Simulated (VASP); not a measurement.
# AuI3 in VASP: notebook, part 2 of 2

VASP 6.6.1. Earlier steps stand in the parts before.

## Step 3: Single point, PBE, non-collinear spin, zero start, spin-orbit coupling

This run uses another cell than the first one, of 46.13 Å³/atom.

Contents of INCAR:

```
ALGO = Normal ; EDIFF = 1E-6
ENCUT = 500 ; GGA = PE
GGA_COMPAT = F ; ISIF = 2
ISMEAR = 0 ; LASPH = T
LCHARG = F ; LMAXMIX = 4
LNONCOLLINEAR = T ; LORBIT = 11
LORBMOM = T ; LREAL = F
LSORBIT = T ; LWAVE = F
MAGMOM = 0 0 0 0 0 0 0 0 0 0 0 0 ; NBANDS = 46
NELM = 200 ; PREC = Accurate
SIGMA = 0.05
```

Contents of KPOINTS:

```
k-points
0
Gamma
  6 6 6
```

Contents of POSCAR:

```
AuI3
1.0
    5.6929682935      0.0000000000      0.0000000000
    0.0000000000      5.6929682935      0.0000000000
    0.0000000000      0.0000000000      5.6929682935
Au I
1 3
Direct
    0.0000000000      0.0000000000      0.0000000000
    0.5000000000      0.0000000000      0.0000000000
    0.0000000000      0.0000000000      0.5000000000
    0.0000000000      0.5000000000      0.0000000000
```

Potentials or basis: VASP PAW PBE potentials, release 64 (Au, I).

Command:

```bash
> cat potpaw_PBE.64/Au/POTCAR potpaw_PBE.64/I/POTCAR > POTCAR
> mpirun -np 1 vasp_ncl > vasp.out
```

OUTCAR:

```text
EDIFF = 1E-6
   ENCUT = 500
   GGA = PE
   ISIF = 2
   ISMEAR = 0
   LASPH = T
   LNONCOLLINEAR = T
   LORBIT = 11
   LREAL = F
   LSORBIT = T
   NELM = 200
   PREC = Accurate

 ion  position               nearest neighbor table
   1  0.000  0.000  0.000-   2 2.85   3 2.85   4 2.85   3 2.85   4 2.85   2 2.85
   2  0.500  0.000  0.000-   1 2.85   1 2.85
   3  0.000  0.000  0.500-   1 2.85   1 2.85
   4  0.000  0.500  0.000-   1 2.85   1 2.85

  LATTYP: Found a simple cubic cell.
 ALAT       =     5.6929682935

  Lattice vectors:

 A1 = (   5.6929682935,   0.0000000000,   0.0000000000)
 A2 = (   0.0000000000,   5.6929682935,   0.0000000000)
 A3 = (   0.0000000000,   0.0000000000,   5.6929682935)

Analysis of symmetry for initial positions (statically):
=====================================================================
 Subroutine PRICEL returns:
 Original cell was already a primitive cell.

 Routine SETGRP: Setting up the symmetry group for a
 simple cubic supercell.

 Subroutine GETGRP returns: Found 48 space group operations
 (whereof 48 operations were pure point group operations)
 out of a pool of 48 trial point group operations.

The static configuration has the point symmetry O_h .

Analysis of symmetry for dynamics (positions and initial velocities):
=====================================================================
 Subroutine PRICEL returns:
 Original cell was already a primitive cell.

 Routine SETGRP: Setting up the symmetry group for a
 simple cubic supercell.

 Subroutine GETGRP returns: Found 48 space group operations
 (whereof 48 operations were pure point group operations)
 out of a pool of 48 trial point group operations.

The dynamic configuration has the point symmetry O_h .

Analysis of structural, dynamic, and magnetic symmetry:
=====================================================================
 Subroutine PRICEL returns:
 Original cell was already a primitive cell.

 Routine SETGRP: Setting up the symmetry group for a
 simple cubic supercell.

 Subroutine GETGRP returns: Found 48 space group operations
 (whereof 48 operations were pure point group operations)
 out of a pool of 48 trial point group operations.

The overall configuration has the point symmetry O_h .

 Subroutine INISYM returns: Found 48 space group operations
 (whereof 48 operations are pure point group operations),
 and found     1 'primitive' translations

----------------------------------------------------------------------------------------

                                     Primitive cell

  volume of cell :     184.5085

  direct lattice vectors                    reciprocal lattice vectors
     5.692968293  0.000000000  0.000000000     0.175655291  0.000000000  0.000000000
     0.000000000  5.692968293  0.000000000     0.000000000  0.175655291  0.000000000
[... 1090 lines left out ...]
  --------------------------------------------------------------------------------------
  -------------------------------------------------------------------------------------
  Total        0.1157290      0.1157290      0.1157290      0.0000000     -0.0000000      0.0000000
  in kB        1.0049318      1.0049318      1.0049318      0.0000000     -0.0000000      0.0000000
  external PRESSURE =       1.0049318 kB  Pullay stress =       0.0000000 kB

 VOLUME and BASIS-vectors are now :
 -----------------------------------------------------------------------------
  energy-cutoff  :      500.00
  volume of cell :      184.51
      direct lattice vectors                 reciprocal lattice vectors
     5.692968293  0.000000000  0.000000000     0.175655291  0.000000000  0.000000000
     0.000000000  5.692968293  0.000000000     0.000000000  0.175655291  0.000000000
     0.000000000  0.000000000  5.692968293     0.000000000  0.000000000  0.175655291

 POSITION                                       TOTAL-FORCE (eV/Angst)
 -----------------------------------------------------------------------------------
      0.00000      0.00000      0.00000         0.000000      0.000000      0.000000
      2.84648      0.00000      0.00000         0.000000      0.000000      0.000000
      0.00000      0.00000      2.84648         0.000000      0.000000      0.000000
      0.00000      2.84648      0.00000         0.000000      0.000000      0.000000
 -----------------------------------------------------------------------------------
    total drift:                               -0.000000     -0.000000     -0.000000

  FREE ENERGIE OF THE ION-ELECTRON SYSTEM (eV)
  ---------------------------------------------------
  free  energy   TOTEN  =        -8.1442820519 eV

  energy  without entropy=       -8.1341159389  energy(sigma->0) =       -8.13919900

 orbital moment (x)

 # of ion     p       d       tot
 ----------------------------------------
  1        -0.000  -0.000  -0.000
  2         0.000  -0.000   0.000
  3         0.000  -0.000   0.000
  4        -0.000   0.000  -0.000
 ----------------------------------------
            0.000  -0.000   0.000

 orbital moment (y)

 # of ion     p       d       tot
 ----------------------------------------
  1        -0.000  -0.000  -0.000
  2         0.000   0.000   0.000
  3         0.000  -0.000   0.000
  4        -0.000  -0.000  -0.000
 ----------------------------------------
            0.000  -0.000   0.000

 orbital moment (z)

 # of ion     p       d       tot
 ----------------------------------------
  1         0.000   0.000   0.000
  2         0.000   0.000   0.000
  3         0.000   0.000   0.000
  4         0.000   0.000   0.000
 ----------------------------------------
            0.000   0.000   0.000

 Spin-Orbit-Coupling matrix elements

 Ion:    1  E_soc:     -0.5330680
 l=   1
     0.0000000    -0.0260595    -0.0260595
    -0.0260595     0.0000000    -0.0260595
    -0.0260595    -0.0260595     0.0000000
 l=   2
     0.0000000    -0.0097983     0.0000000    -0.0097983    -0.0529868
    -0.0097983     0.0000000    -0.0397401    -0.0097983    -0.0132467
     0.0000000    -0.0397401     0.0000000    -0.0397401     0.0000000
    -0.0097983    -0.0097983    -0.0397401     0.0000000    -0.0132467
    -0.0529868    -0.0132467     0.0000000    -0.0132467     0.0000000
 l=   3
     0.0000000     0.0000000     0.0000000     0.0000000     0.0000000     0.0000000     0.0000000
     0.0000000     0.0000000     0.0000000     0.0000000     0.0000000     0.0000000     0.0000000
     0.0000000     0.0000000     0.0000000     0.0000000     0.0000000     0.0000000     0.0000000
     0.0000000     0.0000000     0.0000000     0.0000000     0.0000000     0.0000000     0.0000000
[... 49 lines left out ...]
 l=   2
     0.0000000     0.0000026     0.0000000    -0.0000094    -0.0001530
     0.0000026     0.0000000    -0.0000906    -0.0000094    -0.0000624
     0.0000000    -0.0000906     0.0000000    -0.0000035     0.0000000
    -0.0000094    -0.0000094    -0.0000035     0.0000000    -0.0000012
    -0.0001530    -0.0000624     0.0000000    -0.0000012     0.0000000
 l=   3
     0.0000000     0.0000000     0.0000000     0.0000000     0.0000000     0.0000000     0.0000000
     0.0000000     0.0000000     0.0000000     0.0000000     0.0000000     0.0000000     0.0000000
     0.0000000     0.0000000     0.0000000     0.0000000     0.0000000     0.0000000     0.0000000
     0.0000000     0.0000000     0.0000000     0.0000000     0.0000000     0.0000000     0.0000000
     0.0000000     0.0000000     0.0000000     0.0000000     0.0000000     0.0000000     0.0000000
     0.0000000     0.0000000     0.0000000     0.0000000     0.0000000     0.0000000     0.0000000
     0.0000000     0.0000000     0.0000000     0.0000000     0.0000000     0.0000000     0.0000000

 total charge

# of ion       s       p       d       tot
------------------------------------------
    1        0.555   0.299   8.711   9.566
    2        1.530   2.658   0.025   4.213
    3        1.530   2.658   0.025   4.213
    4        1.530   2.658   0.025   4.213
--------------------------------------------------
tot          5.147   8.273   8.785  22.205

 magnetization (x)

# of ion       s       p       d       tot
------------------------------------------
    1       -0.000   0.000   0.000  -0.000
    2        0.000   0.000   0.000   0.000
    3        0.000   0.000  -0.000  -0.000
    4       -0.000   0.000   0.000  -0.000
--------------------------------------------------
tot         -0.000   0.000   0.000  -0.000

 magnetization (y)

# of ion       s       p       d       tot
------------------------------------------
    1       -0.000   0.000   0.000   0.000
    2        0.000   0.000  -0.000   0.000
    3       -0.000  -0.000   0.000  -0.000
    4        0.000   0.000  -0.000   0.000
--------------------------------------------------
tot          0.000   0.000  -0.000   0.000

 magnetization (z)

# of ion       s       p       d       tot
------------------------------------------
    1        0.000   0.000   0.000   0.000
    2       -0.000  -0.000   0.000  -0.000
    3       -0.000  -0.000  -0.000  -0.000
    4       -0.000  -0.000   0.000  -0.000
--------------------------------------------------
tot         -0.000  -0.000   0.000  -0.000
```

OSZICAR:

```text
N       E                     dE             d eps       ncg     rms          rms(c)
DAV:   1     0.195227767109E+03    0.19523E+03   -0.11874E+04  1840   0.109E+03
DAV:   2     0.666463407522E+01   -0.18856E+03   -0.17805E+03  2360   0.198E+02
DAV:   3    -0.904893754508E+01   -0.15714E+02   -0.15465E+02  2184   0.595E+01
DAV:   4    -0.946224408520E+01   -0.41331E+00   -0.41281E+00  2384   0.105E+01
DAV:   5    -0.946971429054E+01   -0.74702E-02   -0.74687E-02  2198   0.166E+00    0.118E+01
DAV:   6    -0.831610187017E+01    0.11536E+01   -0.65233E+00  2070   0.295E+01    0.119E+01
DAV:   7    -0.817821937896E+01    0.13788E+00   -0.11348E+00  2048   0.860E+00    0.629E+00
DAV:   8    -0.815179435416E+01    0.26425E-01   -0.26018E-01  2108   0.416E+00    0.346E+00
DAV:   9    -0.814844211187E+01    0.33522E-02   -0.38916E-02  2116   0.114E+00    0.101E+00
DAV:  10    -0.814492860174E+01    0.35135E-02   -0.52224E-03  2204   0.712E-01    0.558E-01
DAV:  11    -0.814434916900E+01    0.57943E-03   -0.25444E-03  2046   0.324E-01    0.196E-01
DAV:  12    -0.814429521936E+01    0.53950E-04   -0.23765E-04  2210   0.954E-02    0.348E-02
DAV:  13    -0.814428860150E+01    0.66179E-05   -0.97756E-06  2108   0.238E-02    0.236E-02
DAV:  14    -0.814428269245E+01    0.59091E-05   -0.49411E-06  2032   0.112E-02    0.753E-03
DAV:  15    -0.814428205187E+01    0.64058E-06   -0.16569E-06  1770   0.819E-03
   1 F= -.81442821E+01 E0= -.81391990E+01  d E =-.101661E-01  mag=    -0.0000    -0.0000     0.0000
```

Wall time 5.9 min (1 thread of Intel Xeon Platinum 8488C (Sapphire Rapids), shared host); peak memory 0.65 GiB.

What came out:

```
Free energy                                           : -8.1443 eV
Pressure                                              : 0.1 GPa
Net moment                                            : 0.00 μB per cell
Valence electrons inside the program's atomic spheres : Au 9.57; I 4.21
```

Moments on the atoms (μB; x, y, z):
```
Au  0.00 0.00 0.00
I   0.00 0.00 0.00
I   0.00 0.00 0.00
I   0.00 0.00 0.00
```
